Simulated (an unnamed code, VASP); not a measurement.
**CuO in VASP and in the unnamed code**

POSCAR

```
CuO
1.0
    2.3418500000     -1.7113000000      0.0000000000
    2.3418500000      1.7113000000      0.0000000000
   -0.8500274268      0.0000000000      5.0578693947
Cu O
2 2
Direct
    0.5000000000      0.0000000000      0.5000000000
    0.0000000000      0.5000000000      0.0000000000
    0.4184000000      0.5816000000      0.7500000000
    0.5816000000      0.4184000000      0.2500000000
```

INCAR.step1

```
SYSTEM = CuO
PREC = Accurate ; ENCUT = 520
EDIFF = 1E-5 ; ISMEAR = -1
SIGMA = 0.05 ; LREAL = .False.
LASPH = .True. ; NELM = 60
ALGO = Normal ; ISIF = 2
LWAVE = .True. ; NBANDS = 25
GGA = PE
```

The input INCAR.step2:

```
SYSTEM = CuO
PREC = Accurate ; ENCUT = 520
EDIFF = 1E-7 ; ISMEAR = -1
SIGMA = 0.05 ; LREAL = .False.
LASPH = .True. ; NELM = 60
ALGO = Normal ; ISIF = 2
LWAVE = .False. ; LCHARG = .True.
GGA = PE ; LHFCALC = .True.
AEXX = 0.05 ; HFSCREEN = 0.2
PRECFOCK = Normal ; LELF = .True.
LVHAR = .True. ; NBANDS = 25
ISTART = 1
```

The input KPOINTS:

```
Automatic mesh
0
Gamma
  5 5 3
  0 0 0
```

The input input.yaml:

```yaml
crystal:
  lattice:
    - [2.34185, -1.7113, 0.0]
    - [2.34185, 1.7113, 0.0]
    - [-0.8500274268, 0.0, 5.0578693947]
  atoms:
    - { symbol: Cu, position: [0.5, 0.0, 0.5] }
    - { symbol: Cu, position: [0.0, 0.5, 0.0] }
    - { symbol: O, position: [0.4184, 0.5816, 0.75] }
    - { symbol: O, position: [0.5816, 0.4184, 0.25] }
hamiltonian:
  xc: { exchange: pbe, correlation: pbe, exx: { coeff: 0.05, omega: 0.2 } }
  pseudopotentials: { kind: paw }
kpoints:
  mp_grid: { grid: [5, 5, 3] }
scf:
  occupations: { method: fermi_dirac, width: 0.05 }
output:
  forces: true
  stress: true
  eigenvalues: true
```

Alike in both runs: task single point; functional PBE-based screened hybrid with a share of 0.05 of exact exchange and HFSCREEN = 0.2; k mesh 5 × 5 × 3; occupations fermi-dirac, width 0.05 eV; no spin polarisation.

|  | VASP | unnamed code |
| --- | --- | --- |
| version | VASP 6.6.1 | unnamed code |
| potentials or method | VASP PAW PBE potentials, release 64 (Cu, O) | unnamed-code PAW |
| plane-wave cutoff (eV) | 520 | 420 |
| valence electrons in the cell | 34 | 50 |

|  | VASP | unnamed code | unnamed code less VASP |
| --- | --- | --- | --- |
| gap on the k mesh at the Fermi level (eV) | none | none | - |
| pressure (GPa) | 5.2 | 4.5 | -0.67 |
| traceless stress, the component that is largest in VASP (GPa) | -1.28 | -1.20 | +0.078 |
| rms of the force components (eV/Å) | 0.089 | 0.107 | +0.0176 |

VASP's potentials were made for PBE, not for PBE-based screened hybrid. Atom by atom the forces differ by 0.018 eV/Å (rms over components). A gap of «none» marks a metal or a gap that the smearing closes. VASP's potentials hold 34 valence electrons a cell and the unnamed code's 50, so a difference there can come from the potentials and not from the codes.

The k mesh is coarse, so the values compare programs but aren't converged.

Run times:

|  | VASP | unnamed code |
| --- | --- | --- |
| wall time | not given | 17 s |
| run on | 1 core | 2 threads |
| processor | virtual AMD Turin | AMD EPYC 7R13 (Zen 3) |
| GPUs | none | 1 NVIDIA H100 GPU |
| launch command | `mpirun -np 1 vasp_std > vasp.out` | not recorded |

Each run was timed once on a host shared with other jobs, which can slow it. A time includes anything else that the run computed. The unnamed code was a development build.
